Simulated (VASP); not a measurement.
# PbS (Cmcm) in VASP: a series of runs

PbS is run at these levels: r2SCAN50, PBE-based screened hybrid with 25 % exact exchange; tasks: single point.

Everything below comes from runs of VASP 6.6.1. Logs are shortened: lines on timing, memory, paths and dates and some standing lists are left out, and cuts for length are marked.

## Step 1: The cell of the first run

It takes space group Cmcm (No. 63, orthorhombic). Conventional cell: a = 4.160 Å, b = 11.983 Å, c = 4.279 Å, α = 90.00°, β = 90.00°, γ = 90.00°. Pb (site symmetry m2m) has 5 S at 2.69 to 2.99 Å within 3.5 Å. S (site symmetry m2m) has 5 Pb at 2.69 to 2.99 Å within 3.5 Å.

## Step 2: Single point, r2SCAN50

File POSCAR:

```
PbS
1.0
    2.0799526950     -5.9912968650      0.0000000000
    2.0799526950      5.9912968650      0.0000000000
    0.0000000000      0.0000000000      4.2793209400
Pb S
2 2
Direct
    0.1305633500      0.8694366500      0.2500000000
    0.8694366500      0.1305633500      0.7500000000
    0.3547970900      0.6452029100      0.2500000000
    0.6452029100      0.3547970900      0.7500000000
```

File INCAR.step1:

```
SYSTEM = PbS
PREC = Accurate
ENCUT = 520
EDIFF = 1E-5
ISMEAR = -1
SIGMA = 0.05
LREAL = .FALSE.
LASPH = .TRUE.
NELM = 100
ALGO = Normal
ISIF = 2
LWAVE = .TRUE.
GGA = PE
NBANDS = 28
KPAR = 2
```

File INCAR.step2:

```
SYSTEM = PbS
PREC = Accurate
ENCUT = 520
EDIFF = 1E-6
ISMEAR = -1
SIGMA = 0.05
LREAL = .FALSE.
LASPH = .TRUE.
NELM = 100
ALGO = Normal
ISIF = 2
LWAVE = .FALSE.
LCHARG = .TRUE.
METAGGA = R2SCAN
LHFCALC = .TRUE.
AEXX = 0.5
LMIXTAU = .TRUE.
PRECFOCK = Normal
LVHAR = .TRUE.
ISTART = 1
NBANDS = 28
KPAR = 2
```

File KPOINTS:

```
Automatic mesh
0
G
  4 4 3
  0 0 0
```

Potentials or basis: VASP PAW PBE potentials, release 64 (Pb_d, S).

On the command line:

```console
$ cat potpaw_PBE.64/Pb_d/POTCAR potpaw_PBE.64/S/POTCAR > POTCAR
$ cp INCAR.step1 INCAR
$ mpirun -np 2 vasp_std > vasp.out
$ cp INCAR.step2 INCAR
$ mpirun -np 2 vasp_std > vasp.out
```

OUTCAR:

```text
SYSTEM = PbS
   PREC = Accurate
   ENCUT = 520
   EDIFF = 1E-6
   ISMEAR = -1
   LREAL = .FALSE.
   LASPH = .TRUE.
   NELM = 100
   ISIF = 2
   METAGGA = R2SCAN
   LHFCALC = .TRUE.
   AEXX = 0.5
   PRECFOCK = Normal
   ISTART = 1

 ion  position               nearest neighbor table
   1  0.131  0.869  0.250-   3 2.69   4 2.99   4 2.99   4 2.99   4 2.99   2 3.79   2 3.79   2 4.13
                             2 4.13   2 4.13   2 4.13
   2  0.869  0.131  0.750-   4 2.69   3 2.99   3 2.99   3 2.99   3 2.99   1 3.79   1 3.79   1 4.13
                             1 4.13   1 4.13   1 4.13
   3  0.355  0.645  0.250-   1 2.69   2 2.99   2 2.99   2 2.99   2 2.99
   4  0.645  0.355  0.750-   2 2.69   1 2.99   1 2.99   1 2.99   1 2.99

  LATTYP: Found a base centered orthorhombic cell.
 ALAT       =     4.1599053900
 B/A-ratio  =     2.8804966956
 C/A-ratio  =     1.0287063139

  Lattice vectors:

 A1 = (   2.0799526950,  -5.9912968650,   0.0000000000)
 A2 = (   2.0799526950,   5.9912968650,   0.0000000000)
 A3 = (   0.0000000000,   0.0000000000,   4.2793209400)

Analysis of symmetry for initial positions (statically):
=====================================================================
 Subroutine PRICEL returns:
 Original cell was already a primitive cell.

 Routine SETGRP: Setting up the symmetry group for a
 base centered orthorhombic supercell.

 Subroutine GETGRP returns: Found  8 space group operations
 (whereof  4 operations were pure point group operations)
 out of a pool of  8 trial point group operations.

The static configuration has the point symmetry C_2h.
 The point group associated with its full space group is D_2h.

Analysis of symmetry for dynamics (positions and initial velocities):
=====================================================================
 Subroutine PRICEL returns:
 Original cell was already a primitive cell.

 Routine SETGRP: Setting up the symmetry group for a
 base centered orthorhombic supercell.

 Subroutine GETGRP returns: Found  8 space group operations
 (whereof  4 operations were pure point group operations)
 out of a pool of  8 trial point group operations.

The dynamic configuration has the point symmetry C_2h.
 The point group associated with its full space group is D_2h.

 Subroutine INISYM returns: Found  8 space group operations
 (whereof  4 operations are pure point group operations),
 and found     1 'primitive' translations

----------------------------------------------------------------------------------------

                                     Primitive cell

  volume of cell :     106.6545

  direct lattice vectors                    reciprocal lattice vectors
     2.079952695 -5.991296865  0.000000000     0.240390083 -0.083454386  0.000000000
     2.079952695  5.991296865  0.000000000     0.240390083  0.083454386  0.000000000
     0.000000000  0.000000000  4.279320940     0.000000000  0.000000000  0.233681936

  length of vectors
     6.342069168  6.342069168  4.279320940     0.254464195  0.254464195  0.233681936

  position of ions in fractional coordinates (direct lattice)
     0.130563350  0.869436650  0.250000000
     0.869436650  0.130563350  0.750000000
     0.354797090  0.645202910  0.250000000
     0.645202910  0.354797090  0.750000000

  ion indices of the primitive-cell ions
   primitive index   ion index
                 1           1
                 2           2
                 3           3
                 4           4

----------------------------------------------------------------------------------------

 KPOINTS: Automatic mesh

Automatic generation of k-mesh.
 Grid dimensions read from file:
 generate k-points for:    4    4    3

 Generating k-lattice:

  Cartesian coordinates                     Fractional coordinates (reciprocal lattice)
     0.060097521 -0.020863596  0.000000000     0.250000000  0.000000000  0.000000000
     0.060097521  0.020863596  0.000000000     0.000000000  0.250000000  0.000000000
     0.000000000  0.000000000  0.077893979     0.000000000  0.000000000  0.333333333

  Length of vectors
     0.063616049  0.063616049  0.077893979

  Shift w.r.t. Gamma in fractional coordinates (k-lattice)
     0.000000000  0.000000000  0.000000000

 Subroutine IBZKPT returns following result:
 ===========================================

 Found     14 irreducible k-points:

 Following reciprocal coordinates:
            Coordinates               Weight
  0.000000  0.000000  0.000000      1.000000
  0.250000 -0.000000  0.000000      4.000000
  0.500000 -0.000000  0.000000      2.000000
  0.250000  0.250000  0.000000      2.000000
  0.500000  0.250000  0.000000      4.000000
 -0.250000  0.250000  0.000000      2.000000
  0.500000  0.500000  0.000000      1.000000
  0.000000  0.000000  0.333333      2.000000
  0.250000 -0.000000  0.333333      8.000000
  0.500000 -0.000000  0.333333      4.000000
  0.250000  0.250000  0.333333      4.000000
  0.500000  0.250000  0.333333      8.000000
 -0.250000  0.250000  0.333333      4.000000
  0.500000  0.500000  0.333333      2.000000
   k-points           NKPTS =     14   k-points in BZ     NKDIM =     48   number of bands    NBANDS=     28
   number of dos      NEDOS =    301   number of ions     NIONS =      4
   total plane-waves  NPLWV =  73728
   dimension x,y,z NGX =    48 NGY =   48 NGZ =   32
   dimension x,y,z NGXF=    96 NGYF=   96 NGZF=   64
   ions per type =               2   2
   NGX,Y,Z   is equivalent  to a cutoff of  12.58, 12.58, 12.43 a.u.
   NGXF,Y,Z  is equivalent  to a cutoff of  25.16, 25.16, 24.86 a.u.
 SYSTEM =  PbS
   PREC   = accura    normal or accurate (medium, high low for compatibility)
   ISTART =      1    job   : 0-new  1-cont  2-samecut
   ICHARG =      0    charge: 1-file 2-atom 10-const
   ISPIN  =      1    spin polarized calculation?
   LNONCOLLINEAR =      F non collinear calculations
   LSORBIT =      F    spin-orbit coupling
   LASPH  =      T    aspherical Exc in radial PAW
   ENCUT  =  520.0 eV  38.22 Ry    6.18 a.u.  11.79 11.79  7.96*2*pi/ulx,y,z
   NELM   =    100;   NELMIN=  2; NELMDL=  0     # of ELM steps
   EDIFF  = 0.1E-05   stopping-criterion for ELM
   LREAL  =      F    real-space projection
   EDIFFG = 0.1E-04   stopping-criterion for IOM
   NSW    =      0    number of steps for IOM
   IBRION =     -1    ionic relax: 0-MD 1-quasi-New 2-CG
   NFREE  =      0    steps in history (QN), initial steepest desc. (CG)
   ISIF   =      2    stress and relaxation
   ISYM   =      3    0-nonsym 1-usesym 2-fastsym
   POTIM  = 0.5000    time-step for ionic-motion
   TEBEG  =    0.0;   TEEND  =   0.0 temperature during run
   PSTRESS=    0.0 pullay stress
   NELECT =      40.0000    total number of electrons
   NUPDOWN=      -1.0000    fix difference up-down
   EMIN   =  10.00;   EMAX   =-10.00  energy-range for DOS
   EFERMI =   0.00;   METHOD = LEGACY
   ISMEAR =    -1;   SIGMA  =   0.05  broadening in eV -4-tet -1-fermi 0-gaus
   EFERMI_NEDOS =   21; number of points for ismear=-14 and -15
   IALGO  =     38    algorithm
   IMIX   =      1    mixing-type and parameters
     AMIX     =   0.40;   BMIX     =  1.00
     AMIX_MAG =   1.60;   BMIX_MAG =  1.00
  volume/ion in A,a.u.               =      26.66       179.94
  Fermi-wavevector in a.u.,A,eV,Ry     =   1.180597  2.231005 18.963935  1.393810
  Thomas-Fermi vector in A             =   2.316887
   LORBIT       =      0    0 simple, 1 ext, 2 COOP (PROOUT), +10 PAW based schemes
   METAGGA = R2SCAN    functional components
   LHFCALC =     T    Hartree Fock is set to
   PRECFOCK=normal    Normal, Fast or Accurate (Low or Medium for compatibility)
   ENCUT4O =  -1.0   cutoff for four orbital integrals eV
   NKREDX  =     1    reduce k-point grid by
   NKREDY  =     1    reduce k-point grid by
   NKREDZ  =     1    reduce k-point grid by
   AEXX    =    0.5000 exact exchange contribution
   HFSCREEN=    0.0000 screening length (either q_TF or 0.3 A-1)
   HFSCREENC=   0.0000 screening length for correlation (either q_TF or 0.3 A-1)
   ENCUTFOCK=  -1.0 apply spherical cutoff to Coloumb kernel
   IVDW    =     0    specifies the selected vdW correction
   LEPSILON=     F    determine dielectric tensor
   LRPA    =     F    only Hartree local field effects (RPA)
 non-spin polarized calculation
  energy-cutoff  :      520.00
  volume of cell :      106.65
 maximum number of plane-waves:      2890
  NGX = 36; NGY = 36; NGZ = 24

 number of electron      40.0000007 magnetization

 Free energy of the ion-electron system (eV)
  ---------------------------------------------------
  ext. energy  EPLUGINS =         0.00000000
  ---------------------------------------------------
  free energy    TOTEN  =       -86.65936996 eV

  energy without entropy =      -86.65936996  energy(sigma->0) =      -86.65936996

 E-fermi :   4.3428     XC(G=0):  -5.7030

 val. band max:        3.3087964523   @ k =   0.5000   0.5000   0.3333
 cond. band min:       7.0677040862   @ k =   0.5000   0.5000   0.0000
 fundamental gap:      3.7589076339
 Fermi energy:         4.3428389824

 k-point     1 :       0.0000    0.0000    0.0000
  band No.  band energies     occupation
      1     -16.7167      2.00000
      2     -16.5821      2.00000
      3     -16.5725      2.00000
      4     -16.5577      2.00000
      5     -16.5566      2.00000
      6     -16.5486      2.00000
[... 20 lines left out ...]
     27      13.0137      0.00000
     28      13.6318      0.00000

 k-point     2 :       0.2500   -0.0000    0.0000
  band No.  band energies     occupation
      1     -16.6764      2.00000
      2     -16.5803      2.00000
      3     -16.5765      2.00000
      4     -16.5734      2.00000
      5     -16.5460      2.00000
      6     -16.5445      2.00000
[... 20 lines left out ...]
     27      13.6126      0.00000
     28      14.5577      0.00000

 k-point     3 :       0.5000   -0.0000    0.0000
  band No.  band energies     occupation
      1     -16.6134      2.00000
      2     -16.6024      2.00000
      3     -16.6014      2.00000
      4     -16.5958      2.00000
      5     -16.5386      2.00000
      6     -16.5312      2.00000
[... 306 lines left out ...]
      3     -16.5870      2.00000
      4     -16.5776      2.00000
      5     -16.5542      2.00000
      6     -16.5390      2.00000
[... 20 lines left out ...]
     27      14.2461      0.00000
     28      15.5844      0.00000

 k-point    14 :       0.5000    0.5000    0.3333
  band No.  band energies     occupation
      1     -16.6580      2.00000
      2     -16.5917      2.00000
      3     -16.5848      2.00000
      4     -16.5725      2.00000
      5     -16.5482      2.00000
      6     -16.5419      2.00000
[... 20 lines left out ...]
     27      14.5045      0.00000
     28      14.9915      0.00000

------------------------ aborting loop because EDIFF is reached ----------------------------------------

  FORCE on cell =-STRESS in cart. coord.  units (eV):
  Direction    XX          YY          ZZ          XY          YZ          ZX
  --------------------------------------------------------------------------------------
  -------------------------------------------------------------------------------------
  Total       -1.0864385     -1.6478813     -0.9233347      0.0000000     -0.0000000      0.0000000
  in kB      -16.3206174    -24.7546828    -13.8704518      0.0000000     -0.0000000      0.0000000
  external PRESSURE =     -18.3152507 kB  Pullay stress =       0.0000000 kB

 VOLUME and BASIS-vectors are now :
 -----------------------------------------------------------------------------
  energy-cutoff  :      520.00
  volume of cell :      106.65
      direct lattice vectors                 reciprocal lattice vectors
     2.079952695 -5.991296865  0.000000000     0.240390083 -0.083454386  0.000000000
     2.079952695  5.991296865  0.000000000     0.240390083  0.083454386  0.000000000
     0.000000000  0.000000000  4.279320940     0.000000000  0.000000000  0.233681936

 POSITION                                       TOTAL-FORCE (eV/Angst)
 -----------------------------------------------------------------------------------
      2.07995      4.42681      1.06983         0.000000     -0.316790     -0.000000
      2.07995     -4.42681      3.20949         0.000000      0.316790      0.000000
      2.07995      1.73991      1.06983         0.000000      0.285142     -0.000000
      2.07995     -1.73991      3.20949         0.000000     -0.285142     -0.000000
 -----------------------------------------------------------------------------------
    total drift:                               -0.000002     -0.000001      0.000003

  FREE ENERGIE OF THE ION-ELECTRON SYSTEM (eV)
  ---------------------------------------------------
  free  energy   TOTEN  =       -86.6593699648 eV

  energy  without entropy=      -86.6593699647  energy(sigma->0) =      -86.65936996
```

It took 52 min on 2 MPI ranks of AMD EPYC 7R13 (Zen 3), shared host; peak memory 0.32 GiB.

What came out:

| Property | Result |
| --- | --- |
| Free energy | -86.6594 eV |
| Pressure | -1.8 GPa |
| Largest force | 0.317 eV/Å |
| Band gap on the k mesh | 3.76 eV (least direct gap 4.09 eV) |

Forces on the atoms (eV/Å):
```
Pb   0.000 -0.317  0.000
Pb   0.000  0.317  0.000
S    0.000  0.285  0.000
S    0.000 -0.285  0.000
```

Caveat: the k points lie up to 0.49 Å⁻¹ apart; the PAW data sets were made with another functional, which shifts forces and pressure a little; spin-orbit coupling is left out, which moves the levels of the heavy elements.

## Step 3: Single point, PBE-based screened hybrid with 25 % exact exchange

POSCAR is that of step 2.

File INCAR.step1:

```
SYSTEM = PbS
PREC = Accurate
ENCUT = 520
EDIFF = 1E-5
ISMEAR = -1
SIGMA = 0.05
LREAL = .False.
LASPH = .True.
NELM = 80
ALGO = Normal
ISIF = 2
LWAVE = .True.
LCHARG = .False.
NBANDS = 28
GGA = PE
KPAR = 2
```

File INCAR.step2:

```
SYSTEM = PbS
PREC = Accurate
ENCUT = 520
EDIFF = 1E-7
ISMEAR = -1
SIGMA = 0.05
LREAL = .False.
LASPH = .True.
NELM = 80
ALGO = Normal
ISIF = 2
LWAVE = .False.
LCHARG = .False.
GGA = PE
LHFCALC = .True.
AEXX = 0.25
HFSCREEN = 0.3
PRECFOCK = Normal
NBANDS = 28
ISTART = 1
KPAR = 2
```

File KPOINTS:

```
Automatic mesh
0
Gamma
  4 4 3
  0 0 0
```

Potentials or basis: VASP PAW PBE potentials, release 64 (Pb_d, S).

On the command line:

```console
$ cat potpaw_PBE.64/Pb_d/POTCAR potpaw_PBE.64/S/POTCAR > POTCAR
$ cp INCAR.step1 INCAR
$ mpirun -np 2 vasp_std > vasp.out
$ cp INCAR.step2 INCAR
$ mpirun -np 2 vasp_std > vasp.out
```

Run time: 84 min. Hardware: 2 MPI ranks of AMD EPYC 7R13 (Zen 3), shared host; peak memory 0.37 GiB.

Results (log left out):

* Free energy: -20.0594 eV
* Pressure: -0.3 GPa
* Largest force: 0.114 eV/Å
* Band gap on the k mesh: 1.61 eV (least direct gap 1.84 eV)

Forces on the atoms (eV/Å):
```
Pb   0.000 -0.114  0.000
Pb   0.000  0.114  0.000
S    0.000  0.009  0.000
S    0.000 -0.009  0.000
```

Stress tensor (GPa, compression positive):
```
-0.55  0.00  0.00
 0.00 -0.06  0.00
 0.00  0.00 -0.40
```

Levels at points of the mesh, in eV from the valence-band top:
```csv
k point,band 16,band 17,band 18,band 19,band 20,band 21,band 22,band 23,band 24,band 25
"(0.00, 0.00, 0.00)",-3.22,-2.64,-1.84,-1.66,-0.56,5.25,5.32,5.58,6.32,6.55
"(0.50, 0.00, 0.00)",-2.20,-1.54,-1.35,-0.34,-0.34,2.25,2.34,2.72,3.53,3.72
"(0.50, 0.50, 0.00)",-2.89,-2.11,-2.07,-1.49,-0.51,1.61,5.13,5.35,5.60,6.31
```

Caveat: the k points lie up to 0.49 Å⁻¹ apart; the PAW data sets were made with another functional, which shifts forces and pressure a little; spin-orbit coupling is left out, which moves the levels of the heavy elements. A k mesh can miss the band edges.
